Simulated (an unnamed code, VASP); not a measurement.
# MgO: VASP beside the unnamed code

INCAR

```
ALGO     = Normal         # electronic algorithm
EDIFF    = 1E-6           # SCF threshold, eV
ENCUT    = 840            # plane-wave cutoff, eV
GGA      = PE             # functional
GGA_COMPAT= False        
ISIF     = 2              # what is computed and relaxed
ISMEAR   = 0              # smearing method
LASPH    = True           # aspherical terms in the spheres
LCHARG   = False          # write CHGCAR
LREAL    = False          # projectors in reciprocal space
LWAVE    = False          # write WAVECAR
NBANDS   = 15             # bands
NELM     = 120            # most SCF steps
PREC     = Accurate       # precision mode
SIGMA    = 0.02           # smearing width, eV
```

KPOINTS

```
k-points
0
Gamma
  10 10 10
```

Contents of POSCAR:

```
MgO
1.0
    0.0000000000      2.1687162618      2.1687162618
    2.1687162618      0.0000000000      2.1687162618
    2.1687162618      2.1687162618      0.0000000000
Mg O
1 1
Direct
    0.0000000000      0.0000000000      0.0000000000
    0.5000000000      0.5000000000      0.5000000000
```

Input for the unnamed code:

```yaml
crystal:
  lattice:
    - [0.0, 2.1687162618, 2.1687162618]
    - [2.1687162618, 0.0, 2.1687162618]
    - [2.1687162618, 2.1687162618, 0.0]
  atoms:
    - { symbol: Mg, position: [0.0, 0.0, 0.0] }
    - { symbol: O, position: [0.5, 0.5, 0.5] }
basis:
  ecutwfc: 600.0
kpoints:
  mp_grid: { grid: [10, 10, 10] }
hamiltonian:
  xc: pbe
  pseudopotentials: { kind: paw }
scf:
  occupations: { method: gaussian, width: 0.02 }
output:
  forces: true
  stress: true
  eigenvalues: true
```

Alike in both runs: task single point; functional PBE; k mesh 10 × 10 × 10; occupations gaussian, width 0.02 eV; no spin polarisation.

```csv
,VASP,unnamed code
version,VASP 6.6.1,unnamed code
potentials or method,"VASP PAW PBE potentials, release 64 (Mg_sv, O)","scalar-relativistic, plane waves, PAW"
plane-wave cutoff (eV),840,600
valence electrons in the cell,16,16
```

|  | VASP | unnamed code | unnamed code less VASP |
| --- | --- | --- | --- |
| gap on the k mesh at the Fermi level (eV) | 3.93 | 3.94 | +0.004 |
| least direct gap on the mesh (eV) | 3.93 | 3.94 | +0.004 |
| pressure (GPa) | -7.8 | -7.7 | +0.05 |

Cost of the runs:

- unnamed code: 0.69 s of wall time on 4 threads of an Arm Neoverse N1, started by `dft run input.yaml --threads 4 --pin off --max-ram 10240MiB --backend cpu --events-out ev --progress --plain --runs-dir out`.

Each time is that of a single run on a shared host, so it is rough. A time includes anything else that the run computed. The unnamed code was a development build. These times show the scale of the cost.
